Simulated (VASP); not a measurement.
# HfSi2N2 (P-3m1) in VASP: single point with PBE

Aim: the single point of HfSi2N2 with PBE.

Program: VASP 6.6.1. These are calculated values, not measurements. Logs are shortened: lines on timing, memory, paths and dates and some standing lists are left out, and cuts for length are marked.

### Step 1. The cell of the first run

It takes space group P-3m1 (No. 164, trigonal). The conventional cell has a = 2.903 Å, b = 2.903 Å, c = 10.336 Å, α = 90.00°, β = 90.00°, γ = 120.00°. Within 3.8 Å of Hf (site symmetry -3m) lie 6 Hf at 2.90 Å and 6 Si at 3.11 Å and 6 N at 3.63 Å. Within 2.4 Å of Si (site symmetry 3m) lie 3 N at 1.78 Å. N (site symmetry 3m) has 3 Si at 1.78 Å within 2.4 Å.

### Step 2. Single point, PBE

INCAR

```
PREC = Accurate
ENCUT = 600
EDIFF = 1E-6
ISMEAR = 0
SIGMA = 0.2
LREAL = F
LASPH = T
NELM = 120
ALGO = Normal
ISIF = 2
LWAVE = F
LCHARG = F
GGA = PE
NBANDS = 39
GGA_COMPAT = F
```

KPOINTS

```
Automatic mesh
0
Gamma
  8 4 2
```

POSCAR

```
HfSi2N2
1.0
    2.9028398082      0.0000000000      0.0000000000
    0.0000000000      5.0278660340      0.0000000000
    0.0000000000      0.0000000000     10.3364730970
Hf Si N
2 4 4
Direct
    1.0000000000      0.0000000000      1.0000000000
    0.5000000000      0.5000000000      1.0000000000
    0.5000000000      0.1666666667      0.7462794070
    1.0000000000      0.6666666667      0.7462794070
    0.0000000000      0.3333333333      0.2537205930
    0.5000000000      0.8333333333      0.2537205930
    0.5000000000      0.1666666667      0.3119384080
    1.0000000000      0.6666666667      0.3119384080
    0.0000000000      0.3333333333      0.6880615920
    0.5000000000      0.8333333333      0.6880615920
```

Potentials or basis: VASP PAW PBE potentials, release 64 (Hf_pv, Si, N).

Started as:

```console
> cat potpaw_PBE.64/Hf_pv/POTCAR potpaw_PBE.64/Si/POTCAR potpaw_PBE.64/N/POTCAR > POTCAR
> mpirun -np 1 vasp_std > vasp.out
```

OUTCAR:

```text
PREC = Accurate
   ENCUT = 600
   EDIFF = 1E-6
   ISMEAR = 0
   LREAL = F
   LASPH = T
   NELM = 120
   ISIF = 2
   GGA = PE

 ion  position               nearest neighbor table
   1  0.000  0.000  0.000-   2 2.90   2 2.90   2 2.90   2 2.90   5 3.11   4 3.11   6 3.11   3 3.11
                             6 3.11   3 3.11
   2  0.500  0.500  0.000-   1 2.90   1 2.90   1 2.90   1 2.90   6 3.11   3 3.11   4 3.11   4 3.11
                             5 3.11   5 3.11
   3  0.500  0.167  0.746-   9 1.78   9 1.78  10 1.78   4 2.90   4 2.90   4 2.90   4 2.90   2 3.11
                             1 3.11   1 3.11
   4  0.000  0.667  0.746-  10 1.78  10 1.78   9 1.78   3 2.90   3 2.90   3 2.90   3 2.90   1 3.11
                             2 3.11   2 3.11
   5  0.000  0.333  0.254-   7 1.78   7 1.78   8 1.78   6 2.90   6 2.90   6 2.90   6 2.90   1 3.11
                             2 3.11   2 3.11
   6  0.500  0.833  0.254-   8 1.78   8 1.78   7 1.78   5 2.90   5 2.90   5 2.90   5 2.90   2 3.11
                             1 3.11   1 3.11
   7  0.500  0.167  0.312-   5 1.78   5 1.78   6 1.78
   8  0.000  0.667  0.312-   6 1.78   6 1.78   5 1.78
   9  0.000  0.333  0.688-   3 1.78   3 1.78   4 1.78
  10  0.500  0.833  0.688-   4 1.78   4 1.78   3 1.78

  LATTYP: Found a simple orthorhombic cell.
 ALAT       =     2.9028398082
 B/A-ratio  =     1.7320508076
 C/A-ratio  =     3.5608141613

  Lattice vectors:

 A1 = (   2.9028398082,   0.0000000000,   0.0000000000)
 A2 = (   0.0000000000,   5.0278660340,   0.0000000000)
 A3 = (   0.0000000000,   0.0000000000,  10.3364730970)

Analysis of symmetry for initial positions (statically):
=====================================================================
 Subroutine PRICEL returns following result:

  LATTYP: Found a hexagonal cell.
 ALAT       =     2.9028398082
 C/A-ratio  =     3.5608141613

  Lattice vectors:

 A1 = (  -2.9028398082,   0.0000000000,   0.0000000000)
 A2 = (   1.4514199041,  -2.5139330170,   0.0000000000)
 A3 = (   0.0000000000,   0.0000000000,  10.3364730970)

   2 primitive cells build up your supercell.

 Routine SETGRP: Setting up the symmetry group for a
 simple orthorhombic supercell.

 Subroutine GETGRP returns: Found  4 space group operations
 (whereof  4 operations were pure point group operations)
 out of a pool of  8 trial point group operations.

The static configuration has the point symmetry C_2h.

Analysis of symmetry for dynamics (positions and initial velocities):
=====================================================================
 Subroutine PRICEL returns following result:

  LATTYP: Found a hexagonal cell.
 ALAT       =     2.9028398082
 C/A-ratio  =     3.5608141613

  Lattice vectors:

 A1 = (  -2.9028398082,   0.0000000000,   0.0000000000)
 A2 = (   1.4514199041,  -2.5139330170,   0.0000000000)
 A3 = (   0.0000000000,   0.0000000000,  10.3364730970)

   2 primitive cells build up your supercell.

 Routine SETGRP: Setting up the symmetry group for a
 simple orthorhombic supercell.

 Subroutine GETGRP returns: Found  4 space group operations
 (whereof  4 operations were pure point group operations)
 out of a pool of  8 trial point group operations.

The dynamic configuration has the point symmetry C_2h.

 Subroutine INISYM returns: Found  4 space group operations
 (whereof  4 operations are pure point group operations),
 and found     2 'primitive' translations

----------------------------------------------------------------------------------------

                                     Primitive cell

  volume of cell :      75.4309

  direct lattice vectors                    reciprocal lattice vectors
    -2.902839808  0.000000000  0.000000000    -0.344490246 -0.198891536  0.000000000
     1.451419904 -2.513933017  0.000000000     0.000000000 -0.397783073  0.000000000
     0.000000000  0.000000000 10.336473097     0.000000000  0.000000000  0.096744798

  length of vectors
     2.902839808  2.902839808 10.336473097     0.397783073  0.397783073  0.096744798

  position of ions in fractional coordinates (direct lattice)
     0.000000000  0.000000000  0.000000000
     0.333333333  0.666666667  0.746279407
     0.666666667  0.333333333  0.253720593
     0.333333333  0.666666667  0.311938408
     0.666666667  0.333333333  0.688061592

  ion indices of the primitive-cell ions
   primitive index   ion index
                 1           1
                 2           4
                 3           5
                 4           8
                 5           9

----------------------------------------------------------------------------------------

 KPOINTS: Automatic mesh

Automatic generation of k-mesh.
 Grid dimensions read from file:
 generate k-points for:    8    4    2

 Generating k-lattice:

  Cartesian coordinates                     Fractional coordinates (reciprocal lattice)
     0.043061281  0.000000000  0.000000000     0.125000000  0.000000000  0.000000000
     0.000000000  0.049722884  0.000000000     0.000000000  0.250000000  0.000000000
     0.000000000  0.000000000  0.048372399     0.000000000  0.000000000  0.500000000

  Length of vectors
     0.043061281  0.049722884  0.048372399

  Shift w.r.t. Gamma in fractional coordinates (k-lattice)
     0.000000000  0.000000000  0.000000000

 Subroutine IBZKPT returns following result:
 ===========================================

 Found     30 irreducible k-points:

 Following reciprocal coordinates:
            Coordinates               Weight
  0.000000  0.000000  0.000000      1.000000
  0.125000  0.000000  0.000000      2.000000
  0.250000  0.000000  0.000000      2.000000
  0.375000  0.000000  0.000000      2.000000
  0.500000  0.000000  0.000000      1.000000
  0.000000  0.250000  0.000000      2.000000
[... 16 lines left out ...]
  0.250000  0.250000  0.500000      4.000000
  0.375000  0.250000  0.500000      4.000000
 [... further k-points ...]
   k-points           NKPTS =     30   k-points in BZ     NKDIM =     30   number of bands    NBANDS=     39
   number of dos      NEDOS =    301   number of ions     NIONS =     10
   total plane-waves  NPLWV =  80640
   dimension x,y,z NGX =    24 NGY =   40 NGZ =   84
   dimension x,y,z NGXF=    48 NGYF=   80 NGZF=  168
   ions per type =               2   4   4
   NGX,Y,Z   is equivalent  to a cutoff of  13.74, 13.23, 13.51 a.u.
   NGXF,Y,Z  is equivalent  to a cutoff of  27.49, 26.45, 27.02 a.u.
 SYSTEM =  unknown system
   PREC   = accura    normal or accurate (medium, high low for compatibility)
   ISTART =      0    job   : 0-new  1-cont  2-samecut
   ICHARG =      2    charge: 1-file 2-atom 10-const
   ISPIN  =      1    spin polarized calculation?
   LNONCOLLINEAR =      F non collinear calculations
   LSORBIT =      F    spin-orbit coupling
   LASPH  =      T    aspherical Exc in radial PAW
   ENCUT  =  600.0 eV  44.10 Ry    6.64 a.u.   5.80 10.04 20.64*2*pi/ulx,y,z
   NELM   =    120;   NELMIN=  2; NELMDL= -5     # of ELM steps
   EDIFF  = 0.1E-05   stopping-criterion for ELM
   LREAL  =      F    real-space projection
   EDIFFG = 0.1E-04   stopping-criterion for IOM
   NSW    =      0    number of steps for IOM
   IBRION =     -1    ionic relax: 0-MD 1-quasi-New 2-CG
   NFREE  =      0    steps in history (QN), initial steepest desc. (CG)
   ISIF   =      2    stress and relaxation
   ISYM   =      2    0-nonsym 1-usesym 2-fastsym
   POTIM  = 0.5000    time-step for ionic-motion
   TEBEG  =    0.0;   TEEND  =   0.0 temperature during run
   PSTRESS=    0.0 pullay stress
   NELECT =      56.0000    total number of electrons
   NUPDOWN=      -1.0000    fix difference up-down
   EMIN   =  10.00;   EMAX   =-10.00  energy-range for DOS
   EFERMI =   0.00;   METHOD = LEGACY
   ISMEAR =     0;   SIGMA  =   0.20  broadening in eV -4-tet -1-fermi 0-gaus
   EFERMI_NEDOS =   21; number of points for ismear=-14 and -15
   IALGO  =     38    algorithm
   IMIX   =      4    mixing-type and parameters
     AMIX     =   0.40;   BMIX     =  1.00
     AMIX_MAG =   1.60;   BMIX_MAG =  1.00
  volume/ion in A,a.u.               =      15.09       101.81
  Fermi-wavevector in a.u.,A,eV,Ry     =   1.176552  2.223361 18.834199  1.384275
  Thomas-Fermi vector in A             =   2.312914
   LORBIT       =      0    0 simple, 1 ext, 2 COOP (PROOUT), +10 PAW based schemes
   GGA     = PE    functional components
   LHFCALC =     F    Hartree Fock is set to
   AEXX    =    0.0000 exact exchange contribution
   IVDW    =     0    specifies the selected vdW correction
   LEPSILON=     F    determine dielectric tensor
   LRPA    =     F    only Hartree local field effects (RPA)
 non-spin polarized calculation
 Gauss-broadening in eV      SIGMA  =   0.20
  energy-cutoff  :      600.00
  volume of cell :      150.86
 maximum number of plane-waves:      5064
 NGX is ok and might be reduce to    24

 number of electron      55.9999994 magnetization

 Free energy of the ion-electron system (eV)
  ---------------------------------------------------
  ext. energy  EPLUGINS =         0.00000000
  ---------------------------------------------------
  free energy    TOTEN  =       -78.18601123 eV

  energy without entropy =      -78.14220711  energy(sigma->0) =      -78.16410917

 E-fermi :   5.3637     XC(G=0): -10.0853

 val. band max:        5.3368303149   @ k =   0.2500   0.0000   0.5000
 cond. band min:       5.4317511367   @ k =   0.1250   0.0000   0.5000
 fundamental gap:      0.0949208218
 Fermi energy:         5.3636545290

 k-point     1 :       0.0000    0.0000    0.0000
  band No.  band energies     occupation
      1     -25.6035      2.00000
      2     -25.1555      2.00000
      3     -24.9305      2.00000
      4     -24.5496      2.00000
      5     -24.2527      2.00000
      6     -24.2360      2.00000
[... 31 lines left out ...]
     38      10.5497      0.00000
     39      10.6664      0.00000

 k-point     2 :       0.1250    0.0000    0.0000
  band No.  band energies     occupation
      1     -25.5412      2.00000
      2     -25.1309      2.00000
      3     -24.9226      2.00000
      4     -24.6833      2.00000
      5     -24.3980      2.00000
      6     -24.2904      2.00000
[... 31 lines left out ...]
     38      10.2866      0.00000
     39      10.9209      0.00000

 k-point     3 :       0.2500    0.0000    0.0000
  band No.  band energies     occupation
      1     -25.3674      2.00000
      2     -25.0675      2.00000
      3     -24.9898      2.00000
      4     -24.9072      2.00000
      5     -24.7787      2.00000
      6     -24.4046      2.00000
[... 31 lines left out ...]
     38      10.6039      0.00000
     39      11.4480      0.00000

 k-point     4 :       0.3750    0.0000    0.0000
  band No.  band energies     occupation
      1     -25.2662      2.00000
      2     -25.1555      2.00000
      3     -25.1182      2.00000
      4     -24.9912      2.00000
      5     -24.9039      2.00000
      6     -24.5941      2.00000
[... 31 lines left out ...]
     38      10.4554      0.00000
     39      11.8561      0.00000
[... 754 lines left out ...]
     38      10.6102      0.00000
     39      11.0573      0.00000

 k-point    23 :       0.2500    0.2500    0.5000
  band No.  band energies     occupation
      1     -25.3546      2.00000
      2     -25.0442      2.00000
      3     -24.9473      2.00000
      4     -24.9309      2.00000
      5     -24.8310      2.00000
      6     -24.4076      2.00000
[... 31 lines left out ...]
     38       9.7060      0.00000
     39      10.2215      0.00000

 k-point    24 :       0.3750    0.2500    0.5000
  band No.  band energies     occupation
      1     -25.4486      2.00000
      2     -25.3060      2.00000
      3     -24.9783      2.00000
      4     -24.9167      2.00000
      5     -24.8317      2.00000
      6     -24.5244      2.00000
[... 31 lines left out ...]
     38       9.7026      0.00000
     39      11.1430      0.00000

 [... further k-points ...]
[... 5 lines left out ...]
  --------------------------------------------------------------------------------------
  -------------------------------------------------------------------------------------
  Total       -0.1779578     -0.2814288     -0.5656982      0.0000000      0.1169077      0.0000000
  in kB       -1.8899414     -2.9888218     -6.0078104      0.0000000      1.2415797      0.0000000
  external PRESSURE =      -3.6288579 kB  Pullay stress =       0.0000000 kB

 VOLUME and BASIS-vectors are now :
 -----------------------------------------------------------------------------
  energy-cutoff  :      600.00
  volume of cell :      150.86
      direct lattice vectors                 reciprocal lattice vectors
     2.902839808  0.000000000  0.000000000     0.344490246  0.000000000  0.000000000
     0.000000000  5.027866034  0.000000000     0.000000000  0.198891536  0.000000000
     0.000000000  0.000000000 10.336473097     0.000000000  0.000000000  0.096744798

 POSITION                                       TOTAL-FORCE (eV/Angst)
 -----------------------------------------------------------------------------------
      0.00000      0.00000      0.00000        -0.000000      0.000000      0.000000
      1.45142      2.51393      0.00000         0.000000      0.000000     -0.000000
      1.45142      0.83798      7.71390         0.000000      0.002195      0.005916
      0.00000      3.35191      7.71390         0.000000      0.002195      0.005916
      0.00000      1.67596      2.62258        -0.000000     -0.002195     -0.005916
      1.45142      4.18989      2.62258        -0.000000     -0.002195     -0.005916
      1.45142      0.83798      3.22434         0.000000      0.010701     -0.032268
      0.00000      3.35191      3.22434        -0.000000      0.010701     -0.032268
      0.00000      1.67596      7.11213        -0.000000     -0.010701      0.032268
      1.45142      4.18989      7.11213         0.000000     -0.010701      0.032268
 -----------------------------------------------------------------------------------
    total drift:                                0.000000     -0.000000      0.000000

  FREE ENERGIE OF THE ION-ELECTRON SYSTEM (eV)
  ---------------------------------------------------
  free  energy   TOTEN  =       -78.1860112306 eV

  energy  without entropy=      -78.1422071127  energy(sigma->0) =      -78.16410917
```

Run time: 2.8 min. Hardware: 1 thread of Intel Xeon (Emerald Rapids), shared host; peak memory 0.39 GiB.

What came out:

```
Free energy            : -78.1860 eV
Pressure               : -0.4 GPa
Largest force          : 0.034 eV/Å
Band gap on the k mesh : zero (bands 28 and 29 overlap by 0.39 eV)
```

Forces in eV/Å, atoms in the order of the input:
```
Hf   0.000  0.000  0.000
Hf   0.000  0.000  0.000
Si   0.000  0.002  0.006
Si   0.000  0.002  0.006
Si   0.000 -0.002 -0.006
Si   0.000 -0.002 -0.006
N    0.000  0.011 -0.032
N    0.000  0.011 -0.032
N    0.000 -0.011  0.032
N    0.000 -0.011  0.032
```

Caveat: spin-orbit coupling is left out, which moves the levels of the heavy elements.

The gap in the log of VASP goes by the Fermi energy; the results here count the filled bands.